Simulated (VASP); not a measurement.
A run of VASP 6.6.1:

INCAR

```
SYSTEM = TiNb3
PREC = Accurate ; ENCUT = 590
EDIFF = 1E-6 ; ISMEAR = 0
SIGMA = 0.1 ; LREAL = .FALSE.
LASPH = .TRUE. ; NELM = 300
ALGO = All ; ISIF = 2
LWAVE = .FALSE. ; LCHARG = .FALSE.
GGA = PE ; NBANDS = 34
GGA_COMPAT = .FALSE. ; ISEARCH = 1
KPAR = 4
```

File KPOINTS:

```
Automatic mesh
0
G
  4 4 4
  0 0 0
```

The input POSCAR:

```
TiNb3
1.0
    4.1787183383      0.0000000000      0.0000000000
    0.0000000000      4.1787183383      0.0000000000
    0.0000000000      0.0000000000      4.1787183383
Ti Nb
1 3
Direct
    0.0000000000      0.0000000000      0.0000000000
    0.0000000000      0.5000000000      0.5000000000
    0.5000000000      0.0000000000      0.5000000000
    0.5000000000      0.5000000000      0.0000000000
```

Potentials or basis: VASP PAW PBE potentials, release 64 (Ti_sv, Nb_sv).

Launch:

```console
$ cat potpaw_PBE.64/Ti_sv/POTCAR potpaw_PBE.64/Nb_sv/POTCAR > POTCAR
$ mpirun -np 4 vasp_std > vasp.out
```

Hardware: 4 MPI ranks on Intel(R) Xeon(R) Platinum 8375C CPU @ 2.90GHz (Ice Lake) (shared host).

**Question.** Estimate the wall time of this run.

**Answer.** Run time: 62 s on 4 MPI ranks on Intel(R) Xeon(R) Platinum 8375C CPU @ 2.90GHz (Ice Lake), with other jobs on the host, peak memory 0.22 GiB a rank. Counts: scf iterations 38, k points 10.
